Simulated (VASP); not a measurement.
# HfO2 (Fm-3m) in VASP: relaxation of cell and atoms with PBE

Aim: the relaxation of cell and atoms of HfO2 with PBE.

Everything below comes from runs of VASP 6.6.1. Logs are shortened: lines on timing, memory, paths and dates and some standing lists are left out, and cuts for length are marked.

## (1) The cell of the first run

It takes space group Fm-3m (No. 225, cubic). The conventional cell has a = 5.115 Å, b = 5.115 Å, c = 5.115 Å, α = 90.00°, β = 90.00°, γ = 90.00°. Within 2.9 Å of Hf (site symmetry m-3m) lie 8 O at 2.21 Å. O (site symmetry -43m) has 4 Hf at 2.21 Å and 6 O at 2.56 Å within 2.9 Å.

## (2) Relaxation of cell and atoms, PBE

File INCAR:

```
PREC = Accurate ; ENCUT = 600
EDIFF = 1E-7 ; ISMEAR = -1
SIGMA = 0.02 ; LREAL = F
LASPH = T ; NELM = 120
ALGO = Normal ; ISIF = 3
LWAVE = F ; LCHARG = F
GGA = PE ; IBRION = 2
NSW = 70 ; EDIFFG = -0.005
GGA_COMPAT = F ; NELMIN = 4
```

File KPOINTS:

```
regular mesh
0
Gamma
  9 9 9
```

File POSCAR:

```
HfO2
1.0
    0.0000000000      2.5575000000      2.5575000000
    2.5575000000      0.0000000000      2.5575000000
    2.5575000000      2.5575000000      0.0000000000
Hf O
1 2
Direct
    0.0000000000      0.0000000000      0.0000000000
    0.2500000000      0.2500000000      0.2500000000
    0.7500000000      0.7500000000      0.7500000000
```

Potentials or basis: VASP PAW PBE potentials, release 64 (Hf_pv, O).

Run with:

```
$ cat potpaw_PBE.64/Hf_pv/POTCAR potpaw_PBE.64/O/POTCAR > POTCAR
$ mpirun -np 1 vasp_std > vasp.out
```

OUTCAR:

```text
PREC = Accurate
   ENCUT = 600
   EDIFF = 1E-7
   ISMEAR = -1
   LREAL = F
   LASPH = T
   NELM = 120
   ISIF = 3
   GGA = PE
   IBRION = 2
   NSW = 70
   EDIFFG = -0.005
   NELMIN = 4

 ion  position               nearest neighbor table
   1  0.000  0.000  0.000-   3 2.21   3 2.21   3 2.21   2 2.21   3 2.21   2 2.21   2 2.21   2 2.21

   2  0.250  0.250  0.250-   1 2.21   1 2.21   1 2.21   1 2.21
   3  0.750  0.750  0.750-   1 2.21   1 2.21   1 2.21   1 2.21

  LATTYP: Found a face centered cubic cell.
 ALAT       =     5.1150000000

  Lattice vectors:

 A1 = (   0.0000000000,   2.5575000000,   2.5575000000)
 A2 = (   2.5575000000,   0.0000000000,   2.5575000000)
 A3 = (   2.5575000000,   2.5575000000,   0.0000000000)

Analysis of symmetry for initial positions (statically):
=====================================================================
 Subroutine PRICEL returns:
 Original cell was already a primitive cell.

 Routine SETGRP: Setting up the symmetry group for a
 face centered cubic supercell.

 Subroutine GETGRP returns: Found 48 space group operations
 (whereof 48 operations were pure point group operations)
 out of a pool of 48 trial point group operations.

The static configuration has the point symmetry O_h .

Analysis of symmetry for dynamics (positions and initial velocities):
=====================================================================
 Subroutine PRICEL returns:
 Original cell was already a primitive cell.

 Routine SETGRP: Setting up the symmetry group for a
 face centered cubic supercell.

 Subroutine GETGRP returns: Found 48 space group operations
 (whereof 48 operations were pure point group operations)
 out of a pool of 48 trial point group operations.

The dynamic configuration has the point symmetry O_h .

 Subroutine INISYM returns: Found 48 space group operations
 (whereof 48 operations are pure point group operations),
 and found     1 'primitive' translations

----------------------------------------------------------------------------------------

                                     Primitive cell

  volume of cell :      33.4562

  direct lattice vectors                    reciprocal lattice vectors
     0.000000000  2.557500000  2.557500000    -0.195503421  0.195503421  0.195503421
     2.557500000  0.000000000  2.557500000     0.195503421 -0.195503421  0.195503421
     2.557500000  2.557500000  0.000000000     0.195503421  0.195503421 -0.195503421

  length of vectors
     3.616851186  3.616851186  3.616851186     0.338621859  0.338621859  0.338621859

  position of ions in fractional coordinates (direct lattice)
     0.000000000  0.000000000  0.000000000
     0.250000000  0.250000000  0.250000000
     0.750000000  0.750000000  0.750000000

  ion indices of the primitive-cell ions
   primitive index   ion index
                 1           1
                 2           2
                 3           3

----------------------------------------------------------------------------------------

 KPOINTS: regular mesh

Automatic generation of k-mesh.
 Grid dimensions read from file:
 generate k-points for:    9    9    9

 Generating k-lattice:

  Cartesian coordinates                     Fractional coordinates (reciprocal lattice)
    -0.021722602  0.021722602  0.021722602     0.111111111  0.000000000  0.000000000
     0.021722602 -0.021722602  0.021722602     0.000000000  0.111111111  0.000000000
     0.021722602  0.021722602 -0.021722602     0.000000000  0.000000000  0.111111111

  Length of vectors
     0.037624651  0.037624651  0.037624651

  Shift w.r.t. Gamma in fractional coordinates (k-lattice)
     0.000000000  0.000000000  0.000000000

 Subroutine IBZKPT returns following result:
 ===========================================

 Found     35 irreducible k-points:

 Following reciprocal coordinates:
            Coordinates               Weight
  0.000000  0.000000  0.000000      1.000000
  0.111111  0.000000  0.000000      8.000000
  0.222222  0.000000  0.000000      8.000000
  0.333333  0.000000  0.000000      8.000000
  0.444444  0.000000  0.000000      8.000000
  0.111111  0.111111  0.000000      6.000000
[... 16 lines left out ...]
 -0.333333  0.333333  0.000000     12.000000
  0.444444  0.444444  0.000000      6.000000
 [... further k-points ...]
   k-points           NKPTS =     35   k-points in BZ     NKDIM =     35   number of bands    NBANDS=     15
   number of dos      NEDOS =    301   number of ions     NIONS =      3
   total plane-waves  NPLWV =  27000
   dimension x,y,z NGX =    30 NGY =   30 NGZ =   30
   dimension x,y,z NGXF=    60 NGYF=   60 NGZF=   60
   ions per type =               1   2
   NGX,Y,Z   is equivalent  to a cutoff of  13.79, 13.79, 13.79 a.u.
   NGXF,Y,Z  is equivalent  to a cutoff of  27.58, 27.58, 27.58 a.u.
 SYSTEM =  unknown system
   PREC   = accura    normal or accurate (medium, high low for compatibility)
   ISTART =      0    job   : 0-new  1-cont  2-samecut
   ICHARG =      2    charge: 1-file 2-atom 10-const
   ISPIN  =      1    spin polarized calculation?
   LNONCOLLINEAR =      F non collinear calculations
   LSORBIT =      F    spin-orbit coupling
   LASPH  =      T    aspherical Exc in radial PAW
   ENCUT  =  600.0 eV  44.10 Ry    6.64 a.u.   7.22  7.22  7.22*2*pi/ulx,y,z
   NELM   =    120;   NELMIN=  4; NELMDL= -5     # of ELM steps
   EDIFF  = 0.1E-06   stopping-criterion for ELM
   LREAL  =      F    real-space projection
   EDIFFG = -.5E-02   stopping-criterion for IOM
   NSW    =     70    number of steps for IOM
   IBRION =      2    ionic relax: 0-MD 1-quasi-New 2-CG
   NFREE  =      1    steps in history (QN), initial steepest desc. (CG)
   ISIF   =      3    stress and relaxation
   ISYM   =      2    0-nonsym 1-usesym 2-fastsym
   POTIM  = 0.5000    time-step for ionic-motion
   TEBEG  =    0.0;   TEEND  =   0.0 temperature during run
   PSTRESS=    0.0 pullay stress
   NELECT =      22.0000    total number of electrons
   NUPDOWN=      -1.0000    fix difference up-down
   EMIN   =  10.00;   EMAX   =-10.00  energy-range for DOS
   EFERMI =   0.00;   METHOD = LEGACY
   ISMEAR =    -1;   SIGMA  =   0.02  broadening in eV -4-tet -1-fermi 0-gaus
   EFERMI_NEDOS =   21; number of points for ismear=-14 and -15
   IALGO  =     38    algorithm
   IMIX   =      4    mixing-type and parameters
     AMIX     =   0.40;   BMIX     =  1.00
     AMIX_MAG =   1.60;   BMIX_MAG =  1.00
  volume/ion in A,a.u.               =      11.15        75.26
  Fermi-wavevector in a.u.,A,eV,Ry     =   1.423607  2.690227 27.574337  2.026657
  Thomas-Fermi vector in A             =   2.544186
   LORBIT       =      0    0 simple, 1 ext, 2 COOP (PROOUT), +10 PAW based schemes
   GGA     = PE    functional components
   LHFCALC =     F    Hartree Fock is set to
   AEXX    =    0.0000 exact exchange contribution
   IVDW    =     0    specifies the selected vdW correction
   LEPSILON=     F    determine dielectric tensor
   LRPA    =     F    only Hartree local field effects (RPA)
 conjugate gradient relaxation of ions
 non-spin polarized calculation
  energy-cutoff  :      600.00
  volume of cell :       33.46
 maximum number of plane-waves:      1139
 NGX is ok and might be reduce to    30
   NGX = 15   NGY = 15   NGZ = 15

--------------------------------------- Ionic step        1  -------------------------------------------

 number of electron      21.9999993 magnetization

 Free energy of the ion-electron system (eV)
  ---------------------------------------------------
  ext. energy  EPLUGINS =         0.00000000
  ---------------------------------------------------
  free energy    TOTEN  =       -30.23879779 eV

  energy without entropy =      -30.23879779  energy(sigma->0) =      -30.23879779

------------------------ aborting loop because EDIFF is reached ----------------------------------------

  FORCE on cell =-STRESS in cart. coord.  units (eV):
  Direction    XX          YY          ZZ          XY          YZ          ZX
  --------------------------------------------------------------------------------------
  -------------------------------------------------------------------------------------
  Total       -1.3018359     -1.3018359     -1.3018359     -0.0000000      0.0000000      0.0000000
  in kB      -62.3433189    -62.3433189    -62.3433189     -0.0000000      0.0000000      0.0000000
  external PRESSURE =     -62.3433189 kB  Pullay stress =       0.0000000 kB

 VOLUME and BASIS-vectors are now :
 -----------------------------------------------------------------------------
  energy-cutoff  :      600.00
  volume of cell :       33.46
      direct lattice vectors                 reciprocal lattice vectors
     0.000000000  2.557500000  2.557500000    -0.195503421  0.195503421  0.195503421
     2.557500000  0.000000000  2.557500000     0.195503421 -0.195503421  0.195503421
     2.557500000  2.557500000  0.000000000     0.195503421  0.195503421 -0.195503421
[... 38 lines left out ...]
 POSITION                                       TOTAL-FORCE (eV/Angst)
 -----------------------------------------------------------------------------------
      2.50396      5.00792      2.50396        -0.000000      0.000000     -0.000000
      1.25198      1.25198      1.25198         0.000000      0.000000      0.000000
      3.75594      3.75594      3.75594        -0.000000     -0.000000     -0.000000
 -----------------------------------------------------------------------------------
    total drift:                               -0.000000     -0.000000      0.000000

  FREE ENERGIE OF THE ION-ELECTRON SYSTEM (eV)
  ---------------------------------------------------
  free  energy   TOTEN  =       -30.2194074882 eV

  energy  without entropy=      -30.2194074882  energy(sigma->0) =      -30.21940749

--------------------------------------- Ionic step        3  -------------------------------------------

 number of electron      21.9999997 magnetization

 Free energy of the ion-electron system (eV)
  ---------------------------------------------------
  ext. energy  EPLUGINS =         0.00000000
  ---------------------------------------------------
  free energy    TOTEN  =       -30.25603906 eV

  energy without entropy =      -30.25603906  energy(sigma->0) =      -30.25603906

 E-fermi :   4.6819     XC(G=0): -11.8352

 val. band max:        4.2206710667   @ k =  -0.4444   0.4444   0.0000
 cond. band min:       8.1331306010   @ k =   0.4444   0.4444   0.0000
 fundamental gap:      3.9124595343
 Fermi energy:         4.6818560047

 k-point     1 :       0.0000    0.0000    0.0000
  band No.  band energies     occupation
      1     -25.4161      2.00000
      2     -25.4161      2.00000
      3     -25.4161      2.00000
      4     -14.4554      2.00000
      5     -11.4262      2.00000
      6      -1.0663      2.00000
      7      -1.0663      2.00000
      8      -1.0663      2.00000
      9       3.6652      2.00000
     10       3.6652      2.00000
     11       3.6652      2.00000
     12       8.1536      0.00000
     13       8.1536      0.00000
     14      10.1065      0.00000
     15      14.6877      0.00000
[... 397 lines left out ...]
 k-point    24 :       0.4444    0.4444    0.0000
  band No.  band energies     occupation
      1     -25.8594      2.00000
      2     -25.5350      2.00000
      3     -25.5350      2.00000
      4     -12.6779      2.00000
      5     -12.3749      2.00000
      6      -2.0540      2.00000
      7       0.6941      2.00000
      8       0.6941      2.00000
      9       2.8511      2.00000
     10       2.8511      2.00000
     11       4.0279      2.00000
     12       8.1331      0.00000
     13       9.7125      0.00000
     14      11.1169      0.00000
     15      12.4483      0.00000

 [... further k-points ...]

------------------------ aborting loop because EDIFF is reached ----------------------------------------

  FORCE on cell =-STRESS in cart. coord.  units (eV):
  Direction    XX          YY          ZZ          XY          YZ          ZX
  --------------------------------------------------------------------------------------
  -------------------------------------------------------------------------------------
  Total       -0.0111595     -0.0111595     -0.0111595     -0.0000000     -0.0000000      0.0000000
  in kB       -0.5484721     -0.5484721     -0.5484721     -0.0000000     -0.0000000      0.0000000
  external PRESSURE =      -0.5484721 kB  Pullay stress =       0.0000000 kB

 VOLUME and BASIS-vectors are now :
 -----------------------------------------------------------------------------
  energy-cutoff  :      600.00
  volume of cell :       32.60
      direct lattice vectors                 reciprocal lattice vectors
    -0.000000000  2.535457163  2.535457163    -0.197203095  0.197203095  0.197203095
     2.535457163  0.000000000  2.535457163     0.197203095 -0.197203095  0.197203095
     2.535457163  2.535457163 -0.000000000     0.197203095  0.197203095 -0.197203095

 POSITION                                       TOTAL-FORCE (eV/Angst)
 -----------------------------------------------------------------------------------
      0.00000      0.00000      0.00000         0.000000      0.000000      0.000000
      1.26773      1.26773      1.26773        -0.000000     -0.000000     -0.000000
      3.80319      3.80319      3.80319        -0.000000     -0.000000     -0.000000
 -----------------------------------------------------------------------------------
    total drift:                                0.000000     -0.000000      0.000000

  FREE ENERGIE OF THE ION-ELECTRON SYSTEM (eV)
  ---------------------------------------------------
  free  energy   TOTEN  =       -30.2560390593 eV

  energy  without entropy=      -30.2560390593  energy(sigma->0) =      -30.25603906

 reached required accuracy - stopping structural energy minimisation
```

Run time: 74 s. Hardware: 1 thread of Intel Xeon (Emerald Rapids), shared host; peak memory 0.19 GiB.

What came out:

| Property | Result |
| --- | --- |
| Free energy | -30.2560 eV |
| Relaxed volume | 10.87 Å³/atom |
| Relaxed cell | a = 3.586 Å, b = 3.586 Å, c = 3.586 Å, α = 60.00°, β = 60.00°, γ = 60.00° |
| Space group after relaxing (to 0.1 Å) | Fm-3m (No. 225) |
| Energy gained by relaxing | 5.7 meV/atom |
| Ionic steps | 3 |
| Pressure after relaxing | -0.1 GPa |
| Band gap on the k mesh | 3.91 eV (least direct gap 4.03 eV) |

The path:
```tsv
step	energy change (eV)	largest force (eV/Å)	pressure (GPa)	volume (Å³)
1	0.0000	0.0000	-6.23	33.46
2	0.0194	0.0000	10.19	31.40
3	-0.0172	0.0000	-0.05	32.60
```

Final structure:
```
Hf O
1.0
     0.00000    2.53546    2.53546
     2.53546    0.00000    2.53546
     2.53546    2.53546    0.00000
Hf O
1 2
Direct
  0.00000 0.00000 0.00000
  0.25000 0.25000 0.25000
  0.75000 0.75000 0.75000
```

Levels at points of the mesh, in eV from the valence-band top:
```tsv
k point	band 7	band 8	band 9	band 10	band 11	band 12	band 13	band 14	band 15
(0.00, 0.00, 0.00)	-5.29	-5.29	-0.56	-0.56	-0.56	3.93	3.93	5.89	10.47
```

Caveat: spin-orbit coupling is left out, which moves the levels of the heavy elements; an odd mesh through Γ misses points on the zone boundary, where band edges can lie.
